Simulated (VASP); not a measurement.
Wanted: the native input for a VASP 6.6.1 run.

- Task: single point
- Functional: r2SCAN
- Potentials or basis: VASP PAW PBE potentials, release 64 (Al)
- Cutoff: 550 eV
- k mesh: 9 × 9 × 16
- Occupations: gaussian, width 0.1 eV
- Spin: no spin polarisation
- Dipole correction: no
- Further INCAR settings: ALGO = Normal; EDIFF = 1e-06; NBANDS = 10

Al:

```
Al
1.0
     3.84928    0.00000    0.00036
     0.00000    3.84928    0.00000
    -1.92445    0.00000    2.09080
Al
2
Direct
  0.00000 0.00000 0.00000
  0.50000 0.50000 0.00000
```

These files were run (other wordings do the same):

POSCAR

```
Al
1.0
    3.8492788510      0.0000000000      0.0003587708
    0.0000000000      3.8492788677      0.0000000000
   -1.9244450084      0.0000000000      2.0908044406
Al
2
Direct
    0.0000000000      0.0000000000      0.0000000000
    0.5000000000      0.5000000000      0.0000000000
```

INCAR.step1

```
SYSTEM = Al
PREC = Accurate ; ENCUT = 550
ISMEAR = 0 ; SIGMA = 0.1
LREAL = .False. ; LASPH = .True.
NELM = 120 ; NBANDS = 10
GGA = PE ; ALGO = Normal
EDIFF = 1E-5 ; LWAVE = .True.
LCHARG = .False. ; GGA_COMPAT = .False.
```

INCAR.step2

```
SYSTEM = Al
PREC = Accurate ; ENCUT = 550
EDIFF = 1E-6 ; ISMEAR = 0
SIGMA = 0.1 ; LREAL = .False.
LASPH = .True. ; NELM = 120
ALGO = Normal ; ISIF = 2
LWAVE = .False. ; LCHARG = .False.
METAGGA = R2SCAN ; LMIXTAU = .True.
NBANDS = 10 ; ISTART = 1
GGA_COMPAT = .False.
```

KPOINTS

```
regular mesh
0
Gamma
  9 9 16
  0 0 0
```

Potentials or basis: VASP PAW PBE potentials, release 64 (Al).

Run with:

```sh
$ cat potpaw_PBE.64/Al/POTCAR > POTCAR
$ cp INCAR.step1 INCAR
$ mpirun -np 1 vasp_std > vasp.out
$ cp INCAR.step2 INCAR
$ mpirun -np 1 vasp_std > vasp.out
```

It gave:

```json
{
 "Pressure": "3.0 GPa",
 "Band gap on the k mesh": "zero (bands 3 and 4 overlap by 11.39 eV)"
}
```

Caveat: the stress differs along the axes, from -0 to 5 GPa; the PAW data sets were made with another functional, which shifts forces and pressure a little.

It took 7.4 min on 1 thread of Intel(R) Xeon(R) Processor (Emerald Rapids), on a shared host, peak memory 0.23 GiB.
